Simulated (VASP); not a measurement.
# GaCo (Pm-3m) in VASP: a series of runs

GaCo is run at these levels: PBE; tasks: single point.

Everything below comes from runs of VASP 6.6.1. Logs are shortened: lines on timing, memory, paths and dates and some standing lists are left out, and cuts for length are marked.

## (1) The cell of the first run

It takes space group Pm-3m (No. 221, cubic). Conventional cell: a = 2.938 Å, b = 2.938 Å, c = 2.938 Å, α = 90.00°, β = 90.00°, γ = 90.00°. Within 3.4 Å of Ga (site symmetry m-3m) lie 8 Co at 2.54 Å and 6 Ga at 2.94 Å. Within 3.4 Å of Co (site symmetry m-3m) lie 8 Ga at 2.54 Å and 6 Co at 2.94 Å.

## (2) Single point, PBE, collinear spin (12.68 Å³/atom)

INCAR

```
PREC = Accurate
ENCUT = 520
EDIFF = 1E-6
ISMEAR = 0
SIGMA = 0.1
LREAL = False
LASPH = True
NELM = 150
ALGO = Normal
ISIF = 2
LWAVE = False
LCHARG = True
ISPIN = 2
MAGMOM = 0 0.12
LORBIT = 11
LMAXMIX = 4
GGA = PE
LELF = True
LVHAR = True
NBANDS = 22
```

KPOINTS

```
regular mesh
0
Gamma
  20 20 20
```

POSCAR

```
GaCo
1.0
    2.9380949843      0.0000000000      0.0000000000
    0.0000000000      2.9380949843      0.0000000000
    0.0000000000      0.0000000000      2.9380949843
Ga Co
1 1
Direct
    0.5000000000      0.5000000000      0.5000000000
    0.0000000000      0.0000000000      0.0000000000
```

Potentials or basis: VASP PAW PBE potentials, release 64 (Ga_d, Co).

Run with:

```bash
$ cat potpaw_PBE.64/Ga_d/POTCAR potpaw_PBE.64/Co/POTCAR > POTCAR
$ mpirun -np 1 vasp_std > vasp.out
```

OUTCAR:

```text
PREC = Accurate
   ENCUT = 520
   EDIFF = 1E-6
   ISMEAR = 0
   LREAL = False
   LASPH = True
   NELM = 150
   ISIF = 2
   ISPIN = 2
   LORBIT = 11
   GGA = PE

 ion  position               nearest neighbor table
   1  0.500  0.500  0.500-   2 2.54   2 2.54   2 2.54   2 2.54   2 2.54   2 2.54   2 2.54   2 2.54

   2  0.000  0.000  0.000-   1 2.54   1 2.54   1 2.54   1 2.54   1 2.54   1 2.54   1 2.54   1 2.54

  LATTYP: Found a simple cubic cell.
 ALAT       =     2.9380949843

  Lattice vectors:

 A1 = (   2.9380949843,   0.0000000000,   0.0000000000)
 A2 = (   0.0000000000,   2.9380949843,   0.0000000000)
 A3 = (   0.0000000000,   0.0000000000,   2.9380949843)

Analysis of symmetry for initial positions (statically):
=====================================================================
 Subroutine PRICEL returns:
 Original cell was already a primitive cell.

 Routine SETGRP: Setting up the symmetry group for a
 simple cubic supercell.

 Subroutine GETGRP returns: Found 48 space group operations
 (whereof 48 operations were pure point group operations)
 out of a pool of 48 trial point group operations.

The static configuration has the point symmetry O_h .

Analysis of symmetry for dynamics (positions and initial velocities):
=====================================================================
 Subroutine PRICEL returns:
 Original cell was already a primitive cell.

 Routine SETGRP: Setting up the symmetry group for a
 simple cubic supercell.

 Subroutine GETGRP returns: Found 48 space group operations
 (whereof 48 operations were pure point group operations)
 out of a pool of 48 trial point group operations.

The dynamic configuration has the point symmetry O_h .

Analysis of structural, dynamic, and magnetic symmetry:
=====================================================================
 Subroutine PRICEL returns:
 Original cell was already a primitive cell.

 Routine SETGRP: Setting up the symmetry group for a
 simple cubic supercell.

 Subroutine GETGRP returns: Found 48 space group operations
 (whereof 48 operations were pure point group operations)
 out of a pool of 48 trial point group operations.

The overall configuration has the point symmetry O_h .

 Subroutine INISYM returns: Found 48 space group operations
 (whereof 48 operations are pure point group operations),
 and found     1 'primitive' translations

----------------------------------------------------------------------------------------

                                     Primitive cell

  volume of cell :      25.3628

  direct lattice vectors                    reciprocal lattice vectors
     2.938094984  0.000000000  0.000000000     0.340356593  0.000000000  0.000000000
     0.000000000  2.938094984  0.000000000     0.000000000  0.340356593  0.000000000
     0.000000000  0.000000000  2.938094984     0.000000000  0.000000000  0.340356593

  length of vectors
     2.938094984  2.938094984  2.938094984     0.340356593  0.340356593  0.340356593

  position of ions in fractional coordinates (direct lattice)
     0.500000000  0.500000000  0.500000000
     0.000000000  0.000000000  0.000000000

  ion indices of the primitive-cell ions
   primitive index   ion index
                 1           1
                 2           2

----------------------------------------------------------------------------------------

 KPOINTS: regular mesh

Automatic generation of k-mesh.
 Grid dimensions read from file:
 generate k-points for:   20   20   20

 Generating k-lattice:

  Cartesian coordinates                     Fractional coordinates (reciprocal lattice)
     0.017017830  0.000000000  0.000000000     0.050000000  0.000000000  0.000000000
     0.000000000  0.017017830  0.000000000     0.000000000  0.050000000  0.000000000
     0.000000000  0.000000000  0.017017830     0.000000000  0.000000000  0.050000000

  Length of vectors
     0.017017830  0.017017830  0.017017830

  Shift w.r.t. Gamma in fractional coordinates (k-lattice)
     0.000000000  0.000000000  0.000000000

 Subroutine IBZKPT returns following result:
 ===========================================

 Found    286 irreducible k-points:

 Following reciprocal coordinates:
            Coordinates               Weight
  0.000000  0.000000  0.000000      1.000000
  0.050000  0.000000  0.000000      6.000000
  0.100000  0.000000  0.000000      6.000000
  0.150000  0.000000  0.000000      6.000000
  0.200000  0.000000  0.000000      6.000000
  0.250000  0.000000  0.000000      6.000000
[... 16 lines left out ...]
  0.150000  0.100000  0.000000     24.000000
  0.200000  0.100000  0.000000     24.000000
 [... further k-points ...]
   k-points           NKPTS =    286   k-points in BZ     NKDIM =    286   number of bands    NBANDS=     22
   number of dos      NEDOS =    301   number of ions     NIONS =      2
   total plane-waves  NPLWV =  13824
   dimension x,y,z NGX =    24 NGY =   24 NGZ =   24
   dimension x,y,z NGXF=    48 NGYF=   48 NGZF=   48
   ions per type =               1   1
   NGX,Y,Z   is equivalent  to a cutoff of  13.58, 13.58, 13.58 a.u.
   NGXF,Y,Z  is equivalent  to a cutoff of  27.16, 27.16, 27.16 a.u.
 SYSTEM =  unknown system
   PREC   = accura    normal or accurate (medium, high low for compatibility)
   ISTART =      0    job   : 0-new  1-cont  2-samecut
   ICHARG =      2    charge: 1-file 2-atom 10-const
   ISPIN  =      2    spin polarized calculation?
   LNONCOLLINEAR =      F non collinear calculations
   LSORBIT =      F    spin-orbit coupling
   LASPH  =      T    aspherical Exc in radial PAW
   ENCUT  =  520.0 eV  38.22 Ry    6.18 a.u.   5.46  5.46  5.46*2*pi/ulx,y,z
   NELM   =    150;   NELMIN=  2; NELMDL= -5     # of ELM steps
   EDIFF  = 0.1E-05   stopping-criterion for ELM
   LREAL  =      F    real-space projection
   EDIFFG = 0.1E-04   stopping-criterion for IOM
   NSW    =      0    number of steps for IOM
   IBRION =     -1    ionic relax: 0-MD 1-quasi-New 2-CG
   NFREE  =      0    steps in history (QN), initial steepest desc. (CG)
   ISIF   =      2    stress and relaxation
   ISYM   =      2    0-nonsym 1-usesym 2-fastsym
   POTIM  = 0.5000    time-step for ionic-motion
   TEBEG  =    0.0;   TEEND  =   0.0 temperature during run
   PSTRESS=    0.0 pullay stress
   NELECT =      22.0000    total number of electrons
   NUPDOWN=      -1.0000    fix difference up-down
   EMIN   =  10.00;   EMAX   =-10.00  energy-range for DOS
   EFERMI =   0.00;   METHOD = LEGACY
   ISMEAR =     0;   SIGMA  =   0.10  broadening in eV -4-tet -1-fermi 0-gaus
   EFERMI_NEDOS =   21; number of points for ismear=-14 and -15
   IALGO  =     38    algorithm
   IMIX   =      4    mixing-type and parameters
     AMIX     =   0.40;   BMIX     =  1.00
     AMIX_MAG =   1.60;   BMIX_MAG =  1.00
  volume/ion in A,a.u.               =      12.68        85.58
  Fermi-wavevector in a.u.,A,eV,Ry     =   1.561289  2.950408 33.165868  2.437623
  Thomas-Fermi vector in A             =   2.664376
   LORBIT       =     11    0 simple, 1 ext, 2 COOP (PROOUT), +10 PAW based schemes
   GGA     = PE    functional components
   LHFCALC =     F    Hartree Fock is set to
   AEXX    =    0.0000 exact exchange contribution
   IVDW    =     0    specifies the selected vdW correction
   LEPSILON=     F    determine dielectric tensor
   LRPA    =     F    only Hartree local field effects (RPA)
 spin polarized calculation
 Gauss-broadening in eV      SIGMA  =   0.10
  energy-cutoff  :      520.00
  volume of cell :       25.36
 maximum number of plane-waves:       711
 NGX is ok and might be reduce to    24

 number of electron      21.9999990 magnetization       0.1584833

 Free energy of the ion-electron system (eV)
  ---------------------------------------------------
  ext. energy  EPLUGINS =         0.00000000
  ---------------------------------------------------
  free energy    TOTEN  =       -10.44118156 eV

  energy without entropy =      -10.43363358  energy(sigma->0) =      -10.43740757

 E-fermi :   8.9334     XC(G=0): -12.8356

 val. band max:        8.9308379578   @ k =   0.4500   0.1500   0.0000
 cond. band min:       8.9337153459   @ k =   0.4500   0.1000   0.0500
 fundamental gap:      0.0028773881
 Fermi energy:         8.9333934120

 spin component 1

 k-point     1 :       0.0000    0.0000    0.0000
  band No.  band energies     occupation
      1      -6.0965      1.00000
      2      -6.0965      1.00000
      3      -5.8057      1.00000
      4      -5.8057      1.00000
      5      -5.8057      1.00000
      6      -2.5909      1.00000
[... 14 lines left out ...]
     21      32.9263      0.00000
     22      32.9263      0.00000

 k-point     2 :       0.0500    0.0000    0.0000
  band No.  band energies     occupation
      1      -6.0955      1.00000
      2      -6.0907      1.00000
      3      -5.8078      1.00000
      4      -5.8078      1.00000
      5      -5.8053      1.00000
      6      -2.5459      1.00000
[... 14 lines left out ...]
     21      32.3284      0.00000
     22      32.4416      0.00000

 k-point     3 :       0.1000    0.0000    0.0000
  band No.  band energies     occupation
      1      -6.0924      1.00000
      2      -6.0741      1.00000
      3      -5.8139      1.00000
      4      -5.8139      1.00000
      5      -5.8040      1.00000
      6      -2.4107      1.00000
[... 14 lines left out ...]
     21      31.2103      0.00000
     22      32.2437      0.00000
[... 476 lines left out ...]
 k-point    23 :       0.1500    0.1000    0.0000
  band No.  band energies     occupation
      1      -6.0727      1.00000
      2      -6.0367      1.00000
      3      -5.8341      1.00000
      4      -5.8228      1.00000
      5      -5.8100      1.00000
      6      -2.0070      1.00000
[... 14 lines left out ...]
     21      30.4864      0.00000
     22      31.3166      0.00000

 k-point    24 :       0.2000    0.1000    0.0000
  band No.  band energies     occupation
      1      -6.0662      1.00000
      2      -6.0054      1.00000
      3      -5.8477      1.00000
      4      -5.8348      1.00000
      5      -5.8081      1.00000
      6      -1.6940      1.00000
[... 14 lines left out ...]
     21      30.7415      0.00000
     22      30.8076      0.00000

 [... further k-points ...]

 spin component 2

 k-point     1 :       0.0000    0.0000    0.0000
  band No.  band energies     occupation
      1      -6.0997      1.00000
      2      -6.0997      1.00000
      3      -5.8087      1.00000
      4      -5.8087      1.00000
      5      -5.8087      1.00000
      6      -2.6066      1.00000
[... 14 lines left out ...]
     21      32.9559      0.00000
     22      32.9559      0.00000

 k-point     2 :       0.0500    0.0000    0.0000
  band No.  band energies     occupation
      1      -6.0987      1.00000
      2      -6.0940      1.00000
      3      -5.8108      1.00000
      4      -5.8108      1.00000
      5      -5.8083      1.00000
      6      -2.5616      1.00000
[... 14 lines left out ...]
     21      32.3525      0.00000
     22      32.4602      0.00000

 k-point     3 :       0.1000    0.0000    0.0000
  band No.  band energies     occupation
      1      -6.0957      1.00000
      2      -6.0773      1.00000
      3      -5.8169      1.00000
      4      -5.8169      1.00000
      5      -5.8070      1.00000
      6      -2.4265      1.00000
[... 14 lines left out ...]
     21      31.2302      0.00000
     22      32.2444      0.00000
[... 476 lines left out ...]
 k-point    23 :       0.1500    0.1000    0.0000
  band No.  band energies     occupation
      1      -6.0760      1.00000
      2      -6.0399      1.00000
      3      -5.8373      1.00000
      4      -5.8259      1.00000
      5      -5.8131      1.00000
      6      -2.0228      1.00000
[... 14 lines left out ...]
     21      30.4764      0.00000
     22      31.3231      0.00000

 k-point    24 :       0.2000    0.1000    0.0000
  band No.  band energies     occupation
      1      -6.0695      1.00000
      2      -6.0086      1.00000
      3      -5.8508      1.00000
      4      -5.8379      1.00000
      5      -5.8112      1.00000
      6      -1.7098      1.00000
[... 14 lines left out ...]
     21      30.7493      0.00000
     22      30.7975      0.00000

 [... further k-points ...]

------------------------ aborting loop because EDIFF is reached ----------------------------------------

  FORCE on cell =-STRESS in cart. coord.  units (eV):
  Direction    XX          YY          ZZ          XY          YZ          ZX
  --------------------------------------------------------------------------------------
  -------------------------------------------------------------------------------------
  Total       -1.3671243     -1.3671243     -1.3671243      0.0000000     -0.0000000      0.0000000
  in kB      -86.3616845    -86.3616845    -86.3616845      0.0000000     -0.0000000      0.0000000
  external PRESSURE =     -86.3616845 kB  Pullay stress =       0.0000000 kB

 VOLUME and BASIS-vectors are now :
 -----------------------------------------------------------------------------
  energy-cutoff  :      520.00
  volume of cell :       25.36
      direct lattice vectors                 reciprocal lattice vectors
     2.938094984  0.000000000  0.000000000     0.340356593  0.000000000  0.000000000
     0.000000000  2.938094984  0.000000000     0.000000000  0.340356593  0.000000000
     0.000000000  0.000000000  2.938094984     0.000000000  0.000000000  0.340356593

 POSITION                                       TOTAL-FORCE (eV/Angst)
 -----------------------------------------------------------------------------------
      1.46905      1.46905      1.46905         0.000000      0.000000      0.000000
      0.00000      0.00000      0.00000         0.000000      0.000000      0.000000
 -----------------------------------------------------------------------------------
    total drift:                                0.000000      0.000000     -0.000000

  FREE ENERGIE OF THE ION-ELECTRON SYSTEM (eV)
  ---------------------------------------------------
  free  energy   TOTEN  =       -10.4411815646 eV

  energy  without entropy=      -10.4336335814  energy(sigma->0) =      -10.43740757

 total charge

# of ion       s       p       d       tot
------------------------------------------
    1        0.841   0.826  10.030  11.698
    2        0.368   0.405   7.470   8.244
--------------------------------------------------
tot          1.209   1.232  17.501  19.942

 magnetization (x)

# of ion       s       p       d       tot
------------------------------------------
    1       -0.002  -0.006  -0.003  -0.011
    2        0.001  -0.004   0.184   0.181
--------------------------------------------------
tot         -0.001  -0.009   0.181   0.170
```

Run time: 5.6 min. Hardware: 1 thread of Intel Xeon Platinum 8259CL at 2.50GHz (Skylake/Cascade Lake), shared host; peak memory 0.36 GiB.

What came out:

| Property | Result |
| --- | --- |
| Free energy | -10.4412 eV |
| Pressure | -8.6 GPa |
| Net moment | 0.16 μB per cell |
| Site moments | Ga -0.01; Co +0.18 μB |
| Valence electrons inside the program's atomic spheres | Ga 11.70; Co 8.24 |

Caveat: the cell stands under tension.

[end of part 1 of 2]
